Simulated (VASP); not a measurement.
Set up this calculation in VASP 6.6.1, as the native input.

| Property | Result |
| --- | --- |
| Task | single point |
| Functional | PBE |
| Potentials or basis | VASP PAW PBE potentials, release 64 (Li_sv, Ge_d, N) |
| Cutoff | 750 eV |
| k mesh | 4 × 4 × 4 |
| Occupations | gaussian, width 0.2 eV |
| Spin | no spin polarisation |
| Dipole correction | no |
| Further INCAR settings | ALGO = Normal; EDIFF = 1e-06; NBANDS = 22 |

The structure of Li3GeN lies in POSCAR:

```
Li3GeN
1.0
    3.2043713603      1.8500446662      1.7993543425
   -3.2043713603      1.8500446662      1.7993543425
    0.0000000000     -3.7000893362      1.7993543387
Li Ge N
3 1 1
Direct
    0.9262685168      0.3475305290      0.9262492668
    0.3475305290      0.9262492668      0.9262685168
    0.9262492668      0.9262685168      0.3475305290
    0.4738361058      0.4738361058      0.4738361058
    0.8218766217      0.8218766217      0.8218766217
```

The cell was generated, and may not be a known phase.

One way to write it, as run:

INCAR

```
PREC     = Accurate       # precision mode
ENCUT    = 750            # plane-wave cutoff, eV
EDIFF    = 1E-6           # SCF threshold, eV
ISMEAR   = 0              # smearing method
SIGMA    = 0.2            # smearing width, eV
LREAL    = F              # projectors in reciprocal space
LASPH    = T              # aspherical terms in the spheres
NELM     = 120            # most SCF steps
ALGO     = Normal         # electronic algorithm
ISIF     = 2              # what is computed and relaxed
LWAVE    = F              # write WAVECAR
LCHARG   = F              # write CHGCAR
GGA      = PE             # functional
NBANDS   = 22             # bands
GGA_COMPAT= F
```

KPOINTS

```
regular mesh
0
Gamma
  4 4 4
```

Potentials or basis: VASP PAW PBE potentials, release 64 (Li_sv, Ge_d, N).

Command:

```sh
$ cat potpaw_PBE.64/Li_sv/POTCAR potpaw_PBE.64/Ge_d/POTCAR potpaw_PBE.64/N/POTCAR > POTCAR
$ mpirun -np 1 vasp_std > vasp.out
```

It gave:

| Item | Value |
| --- | --- |
| Pressure | 0.3 GPa |
| Largest force | 0.025 eV/Å |
| Band gap on the k mesh | zero (bands 14 and 15 overlap by 2.06 eV) |

Caveat: the k points lie up to 0.41 Å⁻¹ apart, too coarse for converged energies and pressures of a metal.

It took 38 s on 1 thread of Intel Xeon 8481C, with other jobs on the host, peak memory 0.25 GiB.
